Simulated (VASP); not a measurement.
# GaSi2S2 (R-3m) in VASP: single point with PBE

Aim: the single point of GaSi2S2 with PBE.

All numbers are computed with VASP 6.6.1; they aren't measurements. Logs are shortened: lines on timing, memory, paths and dates and some standing lists are left out, and cuts for length are marked.

## Step 1: The cell of the first run

It takes space group R-3m (No. 166, trigonal). The conventional cell has a = 3.353 Å, b = 3.353 Å, c = 29.793 Å, α = 90.00°, β = 90.00°, γ = 120.00°. Ga (site symmetry -3m) has 6 Si at 2.68 Å and 6 Ga at 3.35 Å within 3.5 Å. Si (site symmetry 3m) has 3 S at 2.32 Å and 3 Ga at 2.68 Å within 3.1 Å. Within 3.1 Å of S (site symmetry 3m) lie 3 Si at 2.32 Å.

## Step 2: Single point, PBE

File INCAR:

```
PREC = Accurate ; ENCUT = 500
EDIFF = 1E-6 ; ISMEAR = 0
SIGMA = 0.2 ; LREAL = False
LASPH = True ; NELM = 120
ALGO = Normal ; ISIF = 2
LWAVE = False ; LCHARG = False
GGA = PE ; NBANDS = 24
GGA_COMPAT = False
```

File KPOINTS:

```
Automatic mesh
0
Gamma
  5 5 5
```

File POSCAR:

```
GaSi2S2
1.0
    1.6765440226      0.9679531409      9.9310075652
   -1.6765440226      0.9679531409      9.9310075652
    0.0000000000     -1.9359062874      9.9310075647
Ga Si S
1 2 2
Direct
    0.0000000000      0.0000000000      0.0000000000
    0.6046149324      0.6046149324      0.6046149324
    0.3953850676      0.3953850676      0.3953850676
    0.2281214629      0.2281214629      0.2281214629
    0.7718785371      0.7718785371      0.7718785371
```

Potentials or basis: VASP PAW PBE potentials, release 64 (Ga_d, Si, S).

On the command line:

```sh
$ cat potpaw_PBE.64/Ga_d/POTCAR potpaw_PBE.64/Si/POTCAR potpaw_PBE.64/S/POTCAR > POTCAR
$ mpirun -np 1 vasp_std > vasp.out
```

OUTCAR:

```text
PREC = Accurate
   ENCUT = 500
   EDIFF = 1E-6
   ISMEAR = 0
   LREAL = False
   LASPH = True
   NELM = 120
   ISIF = 2
   GGA = PE

 ion  position               nearest neighbor table
   1  0.000  0.000  0.000-   2 2.68   3 2.68   2 2.68   2 2.68   3 2.68   3 2.68
   2  0.605  0.605  0.605-   4 2.32   4 2.32   4 2.32   1 2.68   1 2.68   1 2.68
   3  0.395  0.395  0.395-   5 2.32   5 2.32   5 2.32   1 2.68   1 2.68   1 2.68
   4  0.228  0.228  0.228-   2 2.32   2 2.32   2 2.32
   5  0.772  0.772  0.772-   3 2.32   3 2.32   3 2.32

  LATTYP: Found a trigonal (rhomboedric) cell.
 ALAT       =    10.1179367661
 COS(alpha) =     0.9450868955

  Lattice vectors:

 A1 = (   1.6765440226,   0.9679531409,   9.9310075652)
 A2 = (  -1.6765440226,   0.9679531409,   9.9310075652)
 A3 = (   0.0000000000,  -1.9359062874,   9.9310075647)

Analysis of symmetry for initial positions (statically):
=====================================================================
 Subroutine PRICEL returns:
 Original cell was already a primitive cell.

 Routine SETGRP: Setting up the symmetry group for a
 trigonal (rhombohedral) supercell.

 Subroutine GETGRP returns: Found 12 space group operations
 (whereof 12 operations were pure point group operations)
 out of a pool of 12 trial point group operations.

The static configuration has the point symmetry D_3d.

Analysis of symmetry for dynamics (positions and initial velocities):
=====================================================================
 Subroutine PRICEL returns:
 Original cell was already a primitive cell.

 Routine SETGRP: Setting up the symmetry group for a
 trigonal (rhombohedral) supercell.

 Subroutine GETGRP returns: Found 12 space group operations
 (whereof 12 operations were pure point group operations)
 out of a pool of 12 trial point group operations.

The dynamic configuration has the point symmetry D_3d.

 Subroutine INISYM returns: Found 12 space group operations
 (whereof 12 operations are pure point group operations),
 and found     1 'primitive' translations

----------------------------------------------------------------------------------------

                                     Primitive cell

  volume of cell :      96.6972

  direct lattice vectors                    reciprocal lattice vectors
     1.676544023  0.967953141  9.931007565     0.298232551  0.172184643  0.033564906
    -1.676544023  0.967953141  9.931007565    -0.298232551  0.172184643  0.033564906
[... 88 lines left out ...]
   NSW    =      0    number of steps for IOM
   IBRION =     -1    ionic relax: 0-MD 1-quasi-New 2-CG
   NFREE  =      0    steps in history (QN), initial steepest desc. (CG)
   ISIF   =      2    stress and relaxation
   ISYM   =      2    0-nonsym 1-usesym 2-fastsym
   POTIM  = 0.5000    time-step for ionic-motion
   TEBEG  =    0.0;   TEEND  =   0.0 temperature during run
   PSTRESS=    0.0 pullay stress
   NELECT =      33.0000    total number of electrons
   NUPDOWN=      -1.0000    fix difference up-down
   EMIN   =  10.00;   EMAX   =-10.00  energy-range for DOS
   EFERMI =   0.00;   METHOD = LEGACY
   ISMEAR =     0;   SIGMA  =   0.20  broadening in eV -4-tet -1-fermi 0-gaus
   EFERMI_NEDOS =   21; number of points for ismear=-14 and -15
   IALGO  =     38    algorithm
   IMIX   =      4    mixing-type and parameters
     AMIX     =   0.40;   BMIX     =  1.00
     AMIX_MAG =   1.60;   BMIX_MAG =  1.00
  volume/ion in A,a.u.               =      19.34       130.51
  Fermi-wavevector in a.u.,A,eV,Ry     =   1.144041  2.161924 17.807705  1.308829
  Thomas-Fermi vector in A             =   2.280734
   LORBIT       =      0    0 simple, 1 ext, 2 COOP (PROOUT), +10 PAW based schemes
   GGA     = PE    functional components
   LHFCALC =     F    Hartree Fock is set to
   AEXX    =    0.0000 exact exchange contribution
   IVDW    =     0    specifies the selected vdW correction
   LEPSILON=     F    determine dielectric tensor
   LRPA    =     F    only Hartree local field effects (RPA)
 non-spin polarized calculation
 Gauss-broadening in eV      SIGMA  =   0.20
  energy-cutoff  :      500.00
  volume of cell :       96.70
 maximum number of plane-waves:      2472
 NGX is ok and might be reduce to    80
   NGX = 37   NGY = 37   NGZ = 37

 number of electron      32.9999996 magnetization

 Free energy of the ion-electron system (eV)
  ---------------------------------------------------
  ext. energy  EPLUGINS =         0.00000000
  ---------------------------------------------------
  free energy    TOTEN  =       -22.81202802 eV

  energy without entropy =      -22.77438802  energy(sigma->0) =      -22.79320802

 E-fermi :   6.1413     XC(G=0):  -9.7524

 val. band max:        6.1255808354   @ k =   0.4000   0.4000   0.2000
 cond. band min:       6.1655665606   @ k =   0.2000   0.2000   0.0000
 fundamental gap:      0.0399857252
 Fermi energy:         6.1413134959

 k-point     1 :       0.0000    0.0000    0.0000
  band No.  band energies     occupation
      1      -9.8138      2.00000
      2      -9.6844      2.00000
      3      -8.7455      2.00000
      4      -8.7455      2.00000
      5      -8.6477      2.00000
      6      -8.6375      2.00000
[... 502 lines left out ...]
     23      11.4037      0.00000
     24      12.2497      0.00000

------------------------ aborting loop because EDIFF is reached ----------------------------------------

  FORCE on cell =-STRESS in cart. coord.  units (eV):
  Direction    XX          YY          ZZ          XY          YZ          ZX
  --------------------------------------------------------------------------------------
  -------------------------------------------------------------------------------------
  Total       -0.1875839     -0.1875839      0.2052751      0.0000000     -0.0000000      0.0000000
  in kB       -3.1080799     -3.1080799      3.4012059      0.0000000     -0.0000000      0.0000000
  external PRESSURE =      -0.9383180 kB  Pullay stress =       0.0000000 kB

 VOLUME and BASIS-vectors are now :
 -----------------------------------------------------------------------------
  energy-cutoff  :      500.00
  volume of cell :       96.70
      direct lattice vectors                 reciprocal lattice vectors
     1.676544023  0.967953141  9.931007565     0.298232551  0.172184643  0.033564906
    -1.676544023  0.967953141  9.931007565    -0.298232551  0.172184643  0.033564906
     0.000000000 -1.935906287  9.931007565     0.000000000 -0.344369287  0.033564906

 POSITION                                       TOTAL-FORCE (eV/Angst)
 -----------------------------------------------------------------------------------
      0.00000      0.00000      0.00000         0.000000      0.000000     -0.000000
      0.00000     -0.00000     18.01331         0.000000      0.000000     -0.040221
      0.00000     -0.00000     11.77972         0.000000     -0.000000      0.040221
      0.00000     -0.00000      6.79643         0.000000     -0.000000      0.018773
      0.00000     -0.00000     22.99659         0.000000      0.000000     -0.018773
 -----------------------------------------------------------------------------------
    total drift:                               -0.000000     -0.000000      0.000000

  FREE ENERGIE OF THE ION-ELECTRON SYSTEM (eV)
  ---------------------------------------------------
  free  energy   TOTEN  =       -22.8120280215 eV

  energy  without entropy=      -22.7743880169  energy(sigma->0) =      -22.79320802
```

It took 3.4 min on 1 thread of AMD EPYC 9R45 (Zen 5), shared host; peak memory 0.88 GiB.

What came out:

```
Free energy   : -22.8120 eV
Pressure      : -0.1 GPa
Largest force : 0.040 eV/Å
```

Forces in eV/Å, atoms in the order of the input:
```
Ga   0.000  0.000  0.000
Si   0.000  0.000 -0.040
Si   0.000  0.000  0.040
S    0.000  0.000  0.019
S    0.000  0.000 -0.019
```

Caveat: the k points lie up to 0.43 Å⁻¹ apart.
